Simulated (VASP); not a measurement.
# F (I4_1/amd) in VASP: single point with LDA

Aim: the single point of F with LDA.

All numbers are computed with VASP 6.6.1; they aren't measurements. Logs are shortened: lines on timing, memory, paths and dates and some standing lists are left out, and cuts for length are marked.

## Step 1: The cell of the first run

Symmetry: I4_1/amd, No. 141, tetragonal system. The conventional cell has a = 3.574 Å, b = 3.574 Å, c = 2.250 Å, α = 90.00°, β = 90.00°, γ = 90.00°. Within 2.5 Å of F (site symmetry -4m2) lie 10 F at 1.87 to 2.46 Å.

## Step 2: Single point, LDA

The input, INCAR:

```
SYSTEM = F
ALGO = Normal
EDIFF = 1E-6
ENCUT = 600
GGA_COMPAT = .False.
ISIF = 2
ISMEAR = -1
LASPH = .True.
LCHARG = .False.
LREAL = .False.
LWAVE = .False.
NBANDS = 14
NELM = 120
PREC = Accurate
SIGMA = 0.05
```

The input, KPOINTS:

```
k-points
0
Gamma
  19 19 19
  0 0 0
```

The input, POSCAR:

```
F
1.0
   -1.7869763214      1.7869763214      1.1250421195
    1.7869763214     -1.7869763214      1.1250421195
    1.7869763214      1.7869763214     -1.1250421195
F
2
Direct
   -0.3750000000     -0.1250000000     -0.2500000000
    0.3750000000      0.1250000000      0.2500000000
```

Potentials or basis: VASP PAW LDA potentials, release 64 (F).

Launch:

```bash
$ cat potpaw_LDA.64/F/POTCAR > POTCAR
$ mpirun -np 1 vasp_std > vasp.out
```

OUTCAR:

```text
SYSTEM = F
   EDIFF = 1E-6
   ENCUT = 600
   ISIF = 2
   ISMEAR = -1
   LASPH = .True.
   LREAL = .False.
   NELM = 120
   PREC = Accurate

 ion  position               nearest neighbor table
   1  0.625  0.875  0.750-   2 1.87   2 1.87   2 1.87   2 1.87
   2  0.375  0.125  0.250-   1 1.87   1 1.87   1 1.87   1 1.87

  LATTYP: Found a body centered tetragonal cell.
 ALAT       =     3.5739526428
 C/A-ratio  =     0.6295786385

  Lattice vectors:

 A1 = (  -1.7869763214,   1.7869763214,   1.1250421195)
 A2 = (   1.7869763214,  -1.7869763214,   1.1250421195)
 A3 = (   1.7869763214,   1.7869763214,  -1.1250421195)

Analysis of symmetry for initial positions (statically):
=====================================================================
 Subroutine PRICEL returns:
 Original cell was already a primitive cell.

 Routine SETGRP: Setting up the symmetry group for a
 body centered tetragonal supercell.

 Subroutine GETGRP returns: Found 16 space group operations
 (whereof  4 operations were pure point group operations)
 out of a pool of 16 trial point group operations.

The static configuration has the point symmetry C_2h.
 The point group associated with its full space group is D_4h.

Analysis of symmetry for dynamics (positions and initial velocities):
=====================================================================
 Subroutine PRICEL returns:
 Original cell was already a primitive cell.

 Routine SETGRP: Setting up the symmetry group for a
 body centered tetragonal supercell.

 Subroutine GETGRP returns: Found 16 space group operations
 (whereof  4 operations were pure point group operations)
 out of a pool of 16 trial point group operations.

The dynamic configuration has the point symmetry C_2h.
 The point group associated with its full space group is D_4h.

 Subroutine INISYM returns: Found 16 space group operations
 (whereof  4 operations are pure point group operations),
 and found     1 'primitive' translations

----------------------------------------------------------------------------------------

                                     Primitive cell

  volume of cell :      14.3703

  direct lattice vectors                    reciprocal lattice vectors
    -1.786976321  1.786976321  1.125042119     0.000000000  0.279802253  0.444427805
     1.786976321 -1.786976321  1.125042119     0.279802253  0.000000000  0.444427805
     1.786976321  1.786976321 -1.125042119     0.279802253  0.279802253  0.000000000
[... 93 lines left out ...]
   TEBEG  =    0.0;   TEEND  =   0.0 temperature during run
   PSTRESS=    0.0 pullay stress
   NELECT =      14.0000    total number of electrons
   NUPDOWN=      -1.0000    fix difference up-down
   EMIN   =  10.00;   EMAX   =-10.00  energy-range for DOS
   EFERMI =   0.00;   METHOD = LEGACY
   ISMEAR =    -1;   SIGMA  =   0.05  broadening in eV -4-tet -1-fermi 0-gaus
   EFERMI_NEDOS =   21; number of points for ismear=-14 and -15
   IALGO  =     38    algorithm
   IMIX   =      4    mixing-type and parameters
     AMIX     =   0.40;   BMIX     =  1.00
     AMIX_MAG =   1.60;   BMIX_MAG =  1.00
  volume/ion in A,a.u.               =       7.19        48.49
  Fermi-wavevector in a.u.,A,eV,Ry     =   1.622914  3.066862 35.835683  2.633848
  Thomas-Fermi vector in A             =   2.716449
   LORBIT       =      0    0 simple, 1 ext, 2 COOP (PROOUT), +10 PAW based schemes
   GGA     = CA    functional components
   LHFCALC =     F    Hartree Fock is set to
   AEXX    =    0.0000 exact exchange contribution
   IVDW    =     0    specifies the selected vdW correction
   LEPSILON=     F    determine dielectric tensor
   LRPA    =     F    only Hartree local field effects (RPA)
 non-spin polarized calculation
  energy-cutoff  :      600.00
  volume of cell :       14.37
 maximum number of plane-waves:       504
 NGX is ok and might be reduce to    24

 number of electron      13.9999999 magnetization

 Free energy of the ion-electron system (eV)
  ---------------------------------------------------
  ext. energy  EPLUGINS =         0.00000000
  ---------------------------------------------------
  free energy    TOTEN  =        -2.59610183 eV

  energy without entropy =       -2.57012375  energy(sigma->0) =       -2.58311279

 E-fermi :   0.8246     XC(G=0): -12.9609

 val. band max:        0.8245175933   @ k =  -0.2632  -0.4211   0.1053
 cond. band min:       0.8246416985   @ k =   0.4737   0.2105   0.0526
 fundamental gap:      0.0001241052
 Fermi energy:         0.8246127918

 k-point     1 :       0.0000    0.0000    0.0000
  band No.  band energies     occupation
      1     -24.6214      2.00000
      2     -17.9306      2.00000
      3      -4.7634      2.00000
      4      -4.7634      2.00000
      5      -0.0533      2.00000
      6       0.0190      2.00000
      7       1.1196      0.00546
      8       1.1196      0.00546
      9      15.9933      0.00000
     10      18.8266      0.00000
     11      29.3625      0.00000
     12      31.8320      0.00000
     13      31.8320      0.00000
     14      36.7551      0.00000
[... 377 lines left out ...]
      1     -23.5871      2.00000
      2     -18.4984      2.00000
      3      -4.9641      2.00000
      4      -3.8059      2.00000
      5      -2.1939      2.00000
      6      -1.0892      2.00000
      7       0.4270      1.99930
      8       1.0743      0.01348
      9      18.5097      0.00000
     10      20.5096      0.00000
     11      25.3284      0.00000
     12      28.1450      0.00000
     13      32.1918      0.00000
     14      36.6703      0.00000

 [... further k-points ...]

------------------------ aborting loop because EDIFF is reached ----------------------------------------

  FORCE on cell =-STRESS in cart. coord.  units (eV):
  Direction    XX          YY          ZZ          XY          YZ          ZX
  --------------------------------------------------------------------------------------
  -------------------------------------------------------------------------------------
  Total        3.8237909      3.8237909      3.8084902     -0.0000000      0.0000000     -0.0000000
  in kB      426.3225937    426.3225937    424.6166820     -0.0000000      0.0000000     -0.0000000
  external PRESSURE =     425.7539565 kB  Pullay stress =       0.0000000 kB

 VOLUME and BASIS-vectors are now :
 -----------------------------------------------------------------------------
  energy-cutoff  :      600.00
  volume of cell :       14.37
      direct lattice vectors                 reciprocal lattice vectors
    -1.786976321  1.786976321  1.125042119     0.000000000  0.279802253  0.444427805
     1.786976321 -1.786976321  1.125042119     0.279802253  0.000000000  0.444427805
     1.786976321  1.786976321 -1.125042119     0.279802253  0.279802253  0.000000000

 POSITION                                       TOTAL-FORCE (eV/Angst)
 -----------------------------------------------------------------------------------
      1.78698      0.89349      0.84378        -0.000000      0.000000     -0.000000
      0.00000      0.89349      0.28126         0.000000     -0.000000      0.000000
 -----------------------------------------------------------------------------------
    total drift:                               -0.000000      0.000000      0.000000

  FREE ENERGIE OF THE ION-ELECTRON SYSTEM (eV)
  ---------------------------------------------------
  free  energy   TOTEN  =        -2.5961018257 eV

  energy  without entropy=       -2.5701237453  energy(sigma->0) =       -2.58311279
```

OSZICAR:

```text
N       E                     dE             d eps       ncg     rms          rms(c)
DAV:   1     0.649645409351E+02    0.64965E+02   -0.98232E+03 15950   0.116E+03
DAV:   2    -0.135895540734E+01   -0.66323E+02   -0.64044E+02 19090   0.258E+02
DAV:   3    -0.272320988068E+01   -0.13643E+01   -0.13595E+01 18364   0.330E+01
DAV:   4    -0.272603271376E+01   -0.28228E-02   -0.28228E-02 18814   0.174E+00
DAV:   5    -0.272603976294E+01   -0.70492E-05   -0.70493E-05 18424   0.747E-02    0.330E+00
DAV:   6    -0.262650572443E+01    0.99534E-01   -0.59042E-02 18082   0.214E+00    0.164E+00
DAV:   7    -0.259623271593E+01    0.30273E-01   -0.53275E-02 18634   0.179E+00    0.128E-01
DAV:   8    -0.259610511493E+01    0.12760E-03   -0.10344E-03 17674   0.324E-01    0.432E-02
DAV:   9    -0.259611571651E+01   -0.10602E-04   -0.93337E-05 19870   0.720E-02    0.374E-02
DAV:  10    -0.259610178897E+01    0.13928E-04   -0.25741E-05 18178   0.324E-02    0.138E-03
DAV:  11    -0.259610182574E+01   -0.36767E-07   -0.32638E-07  9440   0.594E-03
   1 F= -.25961018E+01 E0= -.25831128E+01  d E =-.259781E-01
```

stdout:

```text
POSCAR found type information on POSCAR F
 POSCAR found :  1 types and       2 ions
 scaLAPACK will be used
 LDA part: xc-table for (Slater(with rela. corr.)+CA(PZ))
 , standard interpolation
 POSCAR, INCAR and KPOINTS ok, starting setup
 FFT: planning ... GRIDC
 FFT: planning ... GRID_SOFT
 FFT: planning ... GRID
 WAVECAR not read
 entering main loop
```

Run time: 69 s. Hardware: 1 thread of Intel Xeon 8481C, shared host; peak memory 0.2 GiB.

Results:

```
Free energy            : -2.5961 eV
Pressure               : 42.6 GPa
Band gap on the k mesh : zero (bands 7 and 8 overlap by 2.11 eV)
```

Levels at points of the mesh, in eV from the Fermi level:
```csv
k point,band 4,band 5,band 6,band 7,band 8,band 9,band 10,band 11
"(0.00, 0.00, 0.00)",-5.59,-0.88,-0.81,0.29,0.29,15.17,18.00,28.54
```

Caveat: the cell stands under pressure.
